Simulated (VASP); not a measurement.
# ZnO (P6_3mc) in VASP: notebook, part 2 of 2

VASP 6.6.1.

### 3 Single point, PBE

This run uses another cell than the first one, of 12.02 Å³/atom.

File INCAR:

```
ALGO = Normal
EDIFF = 1E-6
ENCUT = 1340
GGA = PE
GGA_COMPAT = False
ISIF = 2
ISMEAR = 0
LASPH = True
LCHARG = False
LREAL = False
LWAVE = False
NBANDS = 26
NELM = 120
PREC = Accurate
SIGMA = 0.01
```

File KPOINTS:

```
k-points
0
Gamma
  12 12 4
```

File POSCAR:

```
ZnO
1.0
    3.2601051291      0.0000000000      0.0000000000
   -1.6300475480      2.8233288394      0.0000000000
    0.0000000000      0.0000000000      5.2230048447
Zn O
2 2
Direct
    0.3333333333      0.6666666667      0.5000000000
    0.6666666667      0.3333333333      0.0000000000
    0.6666666667      0.3333333333      0.3790100000
    0.3333333333      0.6666666667      0.8790100000
```

Potentials or basis: VASP PAW PBE potentials, release 64 (Zn, O_h).

On the command line:

```console
$ cat potpaw_PBE.64/Zn/POTCAR potpaw_PBE.64/O_h/POTCAR > POTCAR
$ mpirun -np 1 vasp_std > vasp.out
```

OUTCAR:

```text
EDIFF = 1E-6
   ENCUT = 1340
   GGA = PE
   ISIF = 2
   ISMEAR = 0
   LASPH = True
   LREAL = False
   NELM = 120
   PREC = Accurate

 ion  position               nearest neighbor table
   1  0.333  0.667  0.500-   4 1.98   3 1.99   3 1.99   3 1.99
   2  0.667  0.333  0.000-   3 1.98   4 1.99   4 1.99   4 1.99
   3  0.667  0.333  0.379-   2 1.98   1 1.99   1 1.99   1 1.99
   4  0.333  0.667  0.879-   1 1.98   2 1.99   2 1.99   2 1.99

  LATTYP: Found a hexagonal cell.
 ALAT       =     3.2601051291
 C/A-ratio  =     1.6020970606

  Lattice vectors:

 A1 = (   3.2601051291,   0.0000000000,   0.0000000000)
 A2 = (  -1.6300475480,   2.8233288394,   0.0000000000)
 A3 = (   0.0000000000,   0.0000000000,   5.2230048447)

Analysis of symmetry for initial positions (statically):
=====================================================================
 Subroutine PRICEL returns:
 Original cell was already a primitive cell.

 Routine SETGRP: Setting up the symmetry group for a
 hexagonal supercell.

 Subroutine GETGRP returns: Found 12 space group operations
 (whereof  6 operations were pure point group operations)
 out of a pool of 24 trial point group operations.

The static configuration has the point symmetry C_3v.
 The point group associated with its full space group is C_6v.

Analysis of symmetry for dynamics (positions and initial velocities):
=====================================================================
 Subroutine PRICEL returns:
 Original cell was already a primitive cell.

 Routine SETGRP: Setting up the symmetry group for a
 hexagonal supercell.

 Subroutine GETGRP returns: Found 12 space group operations
 (whereof  6 operations were pure point group operations)
 out of a pool of 24 trial point group operations.

The dynamic configuration has the point symmetry C_3v.
 The point group associated with its full space group is C_6v.

 Subroutine INISYM returns: Found 12 space group operations
 (whereof  6 operations are pure point group operations),
 and found     1 'primitive' translations

----------------------------------------------------------------------------------------

                                     Primitive cell

  volume of cell :      48.0744

  direct lattice vectors                    reciprocal lattice vectors
     3.260105129  0.000000000  0.000000000     0.306738574  0.177095369  0.000000000
    -1.630047548  2.823328839  0.000000000     0.000000000  0.354191827  0.000000000
     0.000000000  0.000000000  5.223004845     0.000000000  0.000000000  0.191460669

  length of vectors
     3.260105129  3.260098272  5.223004845     0.354191082  0.354191827  0.191460669

  position of ions in fractional coordinates (direct lattice)
     0.333333333  0.666666667  0.500000000
     0.666666667  0.333333333  0.000000000
     0.666666667  0.333333333  0.379010000
     0.333333333  0.666666667  0.879010000

  ion indices of the primitive-cell ions
   primitive index   ion index
                 1           1
                 2           2
                 3           3
                 4           4

----------------------------------------------------------------------------------------

 KPOINTS: k-points

Automatic generation of k-mesh.
 Grid dimensions read from file:
 generate k-points for:   12   12    4

 Generating k-lattice:

  Cartesian coordinates                     Fractional coordinates (reciprocal lattice)
     0.025561548  0.014757947  0.000000000     0.083333333  0.000000000  0.000000000
     0.000000000  0.029515986  0.000000000     0.000000000  0.083333333  0.000000000
     0.000000000  0.000000000  0.047865167     0.000000000  0.000000000  0.250000000

  Length of vectors
     0.029515924  0.029515986  0.047865167

  Shift w.r.t. Gamma in fractional coordinates (k-lattice)
     0.000000000  0.000000000  0.000000000

 Subroutine IBZKPT returns following result:
 ===========================================

 Found     57 irreducible k-points:

 Following reciprocal coordinates:
            Coordinates               Weight
  0.000000  0.000000  0.000000      1.000000
  0.083333  0.000000  0.000000      6.000000
  0.166667  0.000000  0.000000      6.000000
  0.250000  0.000000  0.000000      6.000000
  0.333333  0.000000  0.000000      6.000000
  0.416667 -0.000000  0.000000      6.000000
[... 16 lines left out ...]
  0.250000  0.000000  0.250000     12.000000
  0.333333  0.000000  0.250000     12.000000
 [... further k-points ...]
   k-points           NKPTS =     57   k-points in BZ     NKDIM =     57   number of bands    NBANDS=     26
   number of dos      NEDOS =    301   number of ions     NIONS =      4
   total plane-waves  NPLWV = 102400
   dimension x,y,z NGX =    40 NGY =   40 NGZ =   64
   dimension x,y,z NGXF=    80 NGYF=   80 NGZF=  128
   ions per type =               2   2
   NGX,Y,Z   is equivalent  to a cutoff of  20.40, 20.40, 20.37 a.u.
   NGXF,Y,Z  is equivalent  to a cutoff of  40.80, 40.80, 40.74 a.u.
 SYSTEM =  unknown system
   PREC   = accura    normal or accurate (medium, high low for compatibility)
   ISTART =      0    job   : 0-new  1-cont  2-samecut
   ICHARG =      2    charge: 1-file 2-atom 10-const
   ISPIN  =      1    spin polarized calculation?
   LNONCOLLINEAR =      F non collinear calculations
   LSORBIT =      F    spin-orbit coupling
   LASPH  =      T    aspherical Exc in radial PAW
   ENCUT  = 1340.0 eV  98.49 Ry    9.92 a.u.   9.73  9.73 15.59*2*pi/ulx,y,z
   NELM   =    120;   NELMIN=  2; NELMDL= -5     # of ELM steps
   EDIFF  = 0.1E-05   stopping-criterion for ELM
   LREAL  =      F    real-space projection
   EDIFFG = 0.1E-04   stopping-criterion for IOM
   NSW    =      0    number of steps for IOM
   IBRION =     -1    ionic relax: 0-MD 1-quasi-New 2-CG
   NFREE  =      0    steps in history (QN), initial steepest desc. (CG)
   ISIF   =      2    stress and relaxation
   ISYM   =      2    0-nonsym 1-usesym 2-fastsym
   POTIM  = 0.5000    time-step for ionic-motion
   TEBEG  =    0.0;   TEEND  =   0.0 temperature during run
   PSTRESS=    0.0 pullay stress
   NELECT =      36.0000    total number of electrons
   NUPDOWN=      -1.0000    fix difference up-down
   EMIN   =  10.00;   EMAX   =-10.00  energy-range for DOS
   EFERMI =   0.00;   METHOD = LEGACY
   ISMEAR =     0;   SIGMA  =   0.01  broadening in eV -4-tet -1-fermi 0-gaus
   EFERMI_NEDOS =   21; number of points for ismear=-14 and -15
   IALGO  =     38    algorithm
   IMIX   =      4    mixing-type and parameters
     AMIX     =   0.40;   BMIX     =  1.00
     AMIX_MAG =   1.60;   BMIX_MAG =  1.00
  volume/ion in A,a.u.               =      12.02        81.11
  Fermi-wavevector in a.u.,A,eV,Ry     =   1.486635  2.809334 30.070033  2.210085
  Thomas-Fermi vector in A             =   2.599897
   LORBIT       =      0    0 simple, 1 ext, 2 COOP (PROOUT), +10 PAW based schemes
   GGA     = PE    functional components
   LHFCALC =     F    Hartree Fock is set to
   AEXX    =    0.0000 exact exchange contribution
   IVDW    =     0    specifies the selected vdW correction
   LEPSILON=     F    determine dielectric tensor
   LRPA    =     F    only Hartree local field effects (RPA)
 non-spin polarized calculation
 Gauss-broadening in eV      SIGMA  =   0.01
  energy-cutoff  :     1340.00
  volume of cell :       48.07
 maximum number of plane-waves:      5388
 NGX is ok and might be reduce to    40

 number of electron      36.0000003 magnetization

 Free energy of the ion-electron system (eV)
  ---------------------------------------------------
  ext. energy  EPLUGINS =         0.00000000
  ---------------------------------------------------
  free energy    TOTEN  =       -17.85288472 eV

  energy without entropy =      -17.85288472  energy(sigma->0) =      -17.85288472

 E-fermi :   1.5278     XC(G=0): -10.8614

 val. band max:        1.4282334937   @ k =   0.0000   0.0000   0.0000
 cond. band min:       2.2059266713   @ k =   0.0000   0.0000   0.0000
 fundamental gap:      0.7776931775
 Fermi energy:         1.5277819490

 k-point     1 :       0.0000    0.0000    0.0000
  band No.  band energies     occupation
      1     -16.5775      2.00000
      2     -15.8617      2.00000
      3      -4.2107      2.00000
      4      -4.2107      2.00000
      5      -4.1724      2.00000
      6      -4.1201      2.00000
[... 18 lines left out ...]
     25      15.4915      0.00000
     26      15.4915      0.00000
[... 644 lines left out ...]
      4      -4.3604      2.00000
      5      -3.9598      2.00000
      6      -3.8570      2.00000
[... 18 lines left out ...]
     25      14.8045      0.00000
     26      15.2787      0.00000

 [... further k-points ...]
[... 5 lines left out ...]
  --------------------------------------------------------------------------------------
  -------------------------------------------------------------------------------------
  Total        1.1197159      1.1197119      1.6301378      0.0000020      0.0000000      0.0000000
  in kB       37.3168454     37.3167127     54.3277106      0.0000663      0.0000000      0.0000000
  external PRESSURE =      42.9870895 kB  Pullay stress =       0.0000000 kB

 VOLUME and BASIS-vectors are now :
 -----------------------------------------------------------------------------
  energy-cutoff  :     1340.00
  volume of cell :       48.07
      direct lattice vectors                 reciprocal lattice vectors
     3.260105129  0.000000000  0.000000000     0.306738574  0.177095369  0.000000000
    -1.630047548  2.823328839  0.000000000     0.000000000  0.354191827  0.000000000
     0.000000000  0.000000000  5.223004845     0.000000000  0.000000000  0.191460669

 POSITION                                       TOTAL-FORCE (eV/Angst)
 -----------------------------------------------------------------------------------
      0.00000      1.88222      2.61150         0.000000     -0.000000     -0.070173
      1.63005      0.94111      0.00000         0.000000      0.000000     -0.070173
      1.63005      0.94111      1.97957        -0.000000      0.000000      0.070173
      0.00000      1.88222      4.59107         0.000000      0.000000      0.070173
 -----------------------------------------------------------------------------------
    total drift:                                0.000000     -0.000000     -0.000094

  FREE ENERGIE OF THE ION-ELECTRON SYSTEM (eV)
  ---------------------------------------------------
  free  energy   TOTEN  =       -17.8528847250 eV

  energy  without entropy=      -17.8528847250  energy(sigma->0) =      -17.85288472
```

OSZICAR:

```text
N       E                     dE             d eps       ncg     rms          rms(c)
DAV:   1     0.447344023331E+03    0.44734E+03   -0.31545E+04  2980   0.379E+03
DAV:   2     0.594773805821E+02   -0.38787E+03   -0.36572E+03  3036   0.671E+02
DAV:   3    -0.165469201883E+02   -0.76024E+02   -0.72856E+02  3536   0.217E+02
DAV:   4    -0.210228838079E+02   -0.44760E+01   -0.44299E+01  3260   0.584E+01
DAV:   5    -0.210721168698E+02   -0.49233E-01   -0.49176E-01  3354   0.611E+00    0.147E+01
DAV:   6    -0.176544976341E+02    0.34176E+01   -0.59808E+00  4878   0.612E+01    0.874E+00
DAV:   7    -0.179018330387E+02   -0.24734E+00   -0.32417E+00  3478   0.172E+01    0.542E+00
DAV:   8    -0.179004981182E+02    0.13349E-02   -0.55433E-01  4026   0.734E+00    0.188E+00
DAV:   9    -0.178510682330E+02    0.49430E-01   -0.10104E-01  4222   0.600E+00    0.461E-01
DAV:  10    -0.178526590602E+02   -0.15908E-02   -0.44149E-02  3028   0.176E+00    0.116E-01
DAV:  11    -0.178529073147E+02   -0.24825E-03   -0.17724E-03  3584   0.927E-01    0.512E-02
DAV:  12    -0.178528735156E+02    0.33799E-04   -0.37269E-04  3636   0.591E-01    0.929E-03
DAV:  13    -0.178528899085E+02   -0.16393E-04   -0.63034E-05  3150   0.675E-02    0.227E-02
DAV:  14    -0.178528848525E+02    0.50560E-05   -0.11771E-05  3392   0.339E-02    0.433E-03
DAV:  15    -0.178528847250E+02    0.12754E-06   -0.16023E-06  2672   0.108E-02
   1 F= -.17852885E+02 E0= -.17852885E+02  d E =-.177914E-47
```

stdout:

```text
POSCAR found type information on POSCAR ZnO
 POSCAR found :  2 types and       4 ions
 scaLAPACK will be used
 LDA part: xc-table for (Slater+PW92), standard interpolation
 POSCAR, INCAR and KPOINTS ok, starting setup
 FFT: planning ... GRIDC
 FFT: planning ... GRID_SOFT
 FFT: planning ... GRID
 WAVECAR not read
 entering main loop
```

Run time: 2.6 min. Hardware: 1 thread of Intel Xeon 6975P-C (Granite Rapids), shared host; peak memory 0.45 GiB.

Results:

| Item | Value |
| --- | --- |
| Free energy | -17.8529 eV |
| Pressure | 4.3 GPa |
| Largest force | 0.070 eV/Å |
| Band gap on the k mesh | 0.78 eV |

Forces on the atoms (eV/Å):
```
Zn   0.000  0.000 -0.070
Zn   0.000  0.000 -0.070
O    0.000  0.000  0.070
O    0.000  0.000  0.070
```

Caveat: the cell stands under pressure; semilocal functionals underestimate gaps, and a narrow one can read as zero.
